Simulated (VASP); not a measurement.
Here is a VASP 6.6.1 calculation.

INCAR

```
ALGO = Normal
EDIFF = 1E-7
EDIFFG = -0.01
ENCUT = 600
GGA = PE
IBRION = 2
ISIF = 4
ISMEAR = 0
LASPH = True
LCHARG = False
LREAL = False
LWAVE = False
NELM = 100
NSW = 50
PREC = Accurate
SIGMA = 0.02
```

KPOINTS

```
k-points
0
Gamma
  10 10 10
```

POSCAR

```
TiO2
1.0
   -1.8626655098      1.8626655098      4.5888913242
    1.8626655098     -1.8626655098      4.5888913242
    1.8626655098      1.8626655098     -4.5888913242
Ti O
2 4
Direct
    0.0000000000      0.0000000000      0.0000000000
    0.7500000000      0.2500000000      0.5000000000
    0.2120514250      0.2120514250      0.0000000000
    0.9620514250      0.4620514250      0.5000000000
    0.5379485750      0.0379485750      0.5000000000
    0.7879485750      0.7879485750      0.0000000000
```

Potentials or basis: VASP PAW PBE potentials, release 64 (Ti_sv, O).

Run with:

```console
$ cat potpaw_PBE.64/Ti_sv/POTCAR potpaw_PBE.64/O/POTCAR > POTCAR
$ mpirun -np 1 vasp_std > vasp.out
```

(1) What does it give for the band gap on the k mesh?

## Answers

(1) 1.95 eV (least direct gap 2.47 eV).

The PBE cell relaxation behind this (6 atoms in its input) needed 9.2 min of wall time on one MPI rank of Intel Xeon 6975P-C (Granite Rapids). The host was shared, so the time is rough.
